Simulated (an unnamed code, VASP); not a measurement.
## Zr3AlN3 in VASP and in the unnamed code

```xyz
14
Lattice="6.5000 0.0000 0.0000 -3.2500 5.6292 0.0000 0.0000 0.0000 5.0500" Properties=species:S:1:pos:R:3 pbc="T T T"
Zr    1.1700    5.1788    3.7875
Zr   -1.8200    4.0530    3.7875
Zr    0.6500    2.0265    3.7875
Zr    2.0800    0.4503    1.2625
Zr    5.0700    1.5762    1.2625
Zr    2.6000    3.6027    1.2625
Al    3.2500    1.8764    3.7875
Al    0.0000    3.7528    1.2625
N     2.2100    0.3377    3.7875
N     2.4375    3.5464    3.7875
N     5.1025    1.7450    3.7875
N     0.8125    2.0828    1.2625
N    -1.8525    3.8841    1.2625
N     1.0400    5.2914    1.2625
```

Alike in both runs: task relaxation of cell and atoms; functional PBE; k mesh 2 × 2 × 3; occupations gaussian, width 0.15 eV; no spin polarisation.

|  | VASP | unnamed code |
| --- | --- | --- |
| version | VASP 6.6.1 | unnamed code |
| potentials or method | VASP PAW PBE potentials, release 64 (Zr_sv, Al, N) | scalar-relativistic, plane waves, PAW |
| plane-wave cutoff (eV) | 600 | 420 |
| valence electrons in the cell | 108 | 108 |

VASP gave:

| Quantity | Value |
| --- | --- |
| gap on the k mesh at the Fermi level, each at its own relaxed structure (eV) | none |
| relaxed volume (Å³/atom) | 13.30 |
| relaxed length of the cell vector where the two differ most in proportion (Å) | 4.621 |

Problem. Estimate the unnamed code's values.

Solution. gap on the k mesh at the Fermi level, each at its own relaxed structure (eV): none; relaxed volume (Å³/atom): 13.27; relaxed length of the cell vector where the two differ most in proportion (Å): 4.615.

A gap of «none» marks a metal or a gap that the smearing closes.

The k mesh is coarse, so the values compare programs but aren't converged.

Time and hardware:

- unnamed code: 29 s of wall time on 1 thread of an Arm Neoverse V2, started by `dft run input.yaml --threads 1 --pin off --max-ram 2560MiB --backend cpu --events-out ev --progress --plain --runs-dir out`.

Each time is that of a single run on a shared host, so it is rough. The unnamed code's time covers its whole relaxation, of 7 steps. The unnamed code was a development build.
